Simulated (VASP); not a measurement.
# Ta3BN3 in VASP: a series of runs, part 2 of 2

VASP 6.6.1.

## 3. Single point, PBE

This run uses another cell than the first one, of 11.56 Å³/atom.

The input, INCAR:

```
PREC     = Accurate       # precision mode
ENCUT    = 600            # plane-wave cutoff, eV
EDIFF    = 1E-6           # SCF threshold, eV
ISMEAR   = 0              # smearing method
SIGMA    = 0.15           # smearing width, eV
LREAL    = False          # projectors in reciprocal space
LASPH    = True           # aspherical terms in the spheres
NELM     = 120            # most SCF steps
ALGO     = Normal         # electronic algorithm
ISIF     = 2              # what is computed and relaxed
LWAVE    = False          # write WAVECAR
LCHARG   = False          # write CHGCAR
GGA      = PE             # functional
NBANDS   = 34             # bands
GGA_COMPAT= False
```

The input, KPOINTS:

```
Automatic mesh
0
Gamma
  4 4 2
```

The input, POSCAR:

```
Ta3BN3
1.0
    2.9523990805      0.0000000000      0.0000000000
    0.0000000000      2.9550898189      0.0000000000
    0.0000000000      0.0000000000      9.2734547203
Ta B N
3 1 3
Direct
    0.0000000000      0.0000000000      0.0000000000
    0.5000000000      0.5000000000      0.2473346428
    0.5000000000      0.5000000000      0.7526653572
    0.0000000000      0.0000000000      0.5000000000
    0.5000000000      0.5000000000      0.0000000000
    0.0000000000      0.0000000000      0.3503819230
    0.0000000000      0.0000000000      0.6496180770
```

Potentials or basis: VASP PAW PBE potentials, release 64 (Ta_pv, B, N).

Started as:

```sh
$ cat potpaw_PBE.64/Ta_pv/POTCAR potpaw_PBE.64/B/POTCAR potpaw_PBE.64/N/POTCAR > POTCAR
$ mpirun -np 1 vasp_std > vasp.out
```

OUTCAR:

```text
PREC = Accurate
   ENCUT = 600
   EDIFF = 1E-6
   ISMEAR = 0
   LREAL = False
   LASPH = True
   NELM = 120
   ISIF = 2
   GGA = PE

 ion  position               nearest neighbor table
   1  0.000  0.000  0.000-   5 2.09   5 2.09   5 2.09   5 2.09   3 3.10   3 3.10   2 3.10   3 3.10
                             2 3.10   2 3.10   3 3.10   2 3.10
   2  0.500  0.500  0.247-   5 2.29   6 2.30   6 2.30   6 2.30   6 2.30   1 3.10   1 3.10   1 3.10
                             1 3.10
   3  0.500  0.500  0.753-   5 2.29   7 2.30   7 2.30   7 2.30   7 2.30   1 3.10   1 3.10   1 3.10
                             1 3.10
   4  0.000  0.000  0.500-   6 1.39   7 1.39
   5  0.500  0.500  0.000-   1 2.09   1 2.09   1 2.09   1 2.09   3 2.29   2 2.29
   6  0.000  0.000  0.350-   4 1.39   2 2.30   2 2.30   2 2.30   2 2.30
   7  0.000  0.000  0.650-   4 1.39   3 2.30   3 2.30   3 2.30   3 2.30

  LATTYP: Found a simple orthorhombic cell.
 ALAT       =     2.9523990805
 B/A-ratio  =     1.0009113735
 C/A-ratio  =     3.1409895707

  Lattice vectors:

 A1 = (   2.9523990805,   0.0000000000,   0.0000000000)
 A2 = (   0.0000000000,   2.9550898189,   0.0000000000)
[... 184 lines left out ...]
 fundamental gap:      0.1147057399
 Fermi energy:         7.2711936802

 k-point     1 :       0.0000    0.0000    0.0000
  band No.  band energies     occupation
      1     -28.3689      2.00000
      2     -28.2653      2.00000
      3     -27.7963      2.00000
      4     -27.7932      2.00000
      5     -27.6960      2.00000
      6     -27.6924      2.00000
[... 655 lines left out ...]
     33      11.9040      0.00000
     34      12.1683      0.00000

------------------------ aborting loop because EDIFF is reached ----------------------------------------

  FORCE on cell =-STRESS in cart. coord.  units (eV):
  Direction    XX          YY          ZZ          XY          YZ          ZX
  --------------------------------------------------------------------------------------
  -------------------------------------------------------------------------------------
  Total        0.3325116      0.1990253     -0.1725858      0.0000000      0.0000000      0.0000000
  in kB        6.5846095      3.9412285     -3.4176561      0.0000000      0.0000000      0.0000000
  external PRESSURE =       2.3693940 kB  Pullay stress =       0.0000000 kB

 VOLUME and BASIS-vectors are now :
 -----------------------------------------------------------------------------
  energy-cutoff  :      600.00
  volume of cell :       80.91
      direct lattice vectors                 reciprocal lattice vectors
     2.952399081  0.000000000  0.000000000     0.338707598  0.000000000  0.000000000
     0.000000000  2.955089819  0.000000000     0.000000000  0.338399190  0.000000000
     0.000000000  0.000000000  9.273454720     0.000000000  0.000000000  0.107834678

 POSITION                                       TOTAL-FORCE (eV/Angst)
 -----------------------------------------------------------------------------------
      0.00000      0.00000      0.00000         0.000000      0.000000     -0.000000
      1.47620      1.47754      2.29365         0.000000     -0.000000      0.020511
      1.47620      1.47754      6.97981         0.000000     -0.000000     -0.020511
      0.00000      0.00000      4.63673         0.000000      0.000000     -0.000000
      1.47620      1.47754      0.00000         0.000000      0.000000     -0.000000
      0.00000      0.00000      3.24925         0.000000      0.000000      0.020005
      0.00000      0.00000      6.02420         0.000000      0.000000     -0.020005
 -----------------------------------------------------------------------------------
    total drift:                                0.000000     -0.000000     -0.000000

  FREE ENERGIE OF THE ION-ELECTRON SYSTEM (eV)
  ---------------------------------------------------
  free  energy   TOTEN  =       -70.8160340437 eV

  energy  without entropy=      -70.7926242665  energy(sigma->0) =      -70.80432916
```

stdout:

```text
POSCAR found type information on POSCAR TaB N
 POSCAR found :  3 types and       7 ions
 scaLAPACK will be used
 LDA part: xc-table for (Slater+PW92), standard interpolation
 POSCAR, INCAR and KPOINTS ok, starting setup
 FFT: planning ... GRIDC
 FFT: planning ... GRID_SOFT
 FFT: planning ... GRID
 WAVECAR not read
 entering main loop
```

It took 48 s on 1 thread of Intel Xeon (Emerald Rapids), shared host; peak memory 0.23 GiB.

What came out:

* Free energy: -70.8160 eV
* Pressure: 0.2 GPa
* Largest force: 0.021 eV/Å
* Band gap on the k mesh: zero (an odd number of electrons rules out a gap without spin polarisation)

Forces on the atoms (eV/Å):
```
Ta   0.000  0.000  0.000
Ta   0.000  0.000  0.021
Ta   0.000  0.000 -0.021
B    0.000  0.000  0.000
N    0.000  0.000  0.000
N    0.000  0.000  0.020
N    0.000  0.000 -0.020
```

Stress tensor (GPa, compression positive):
```
 0.66  0.00  0.00
 0.00  0.39  0.00
 0.00  0.00 -0.34
```

Caveat: the k points lie up to 0.53 Å⁻¹ apart, too coarse for converged energies and pressures of a metal; spin-orbit coupling is left out, which moves the levels of the heavy elements; an odd number of electrons without spin polarisation forces a metal; a magnetic or distorted state may lie lower.

The gap in the log of VASP goes by the Fermi energy; the results here count the filled bands.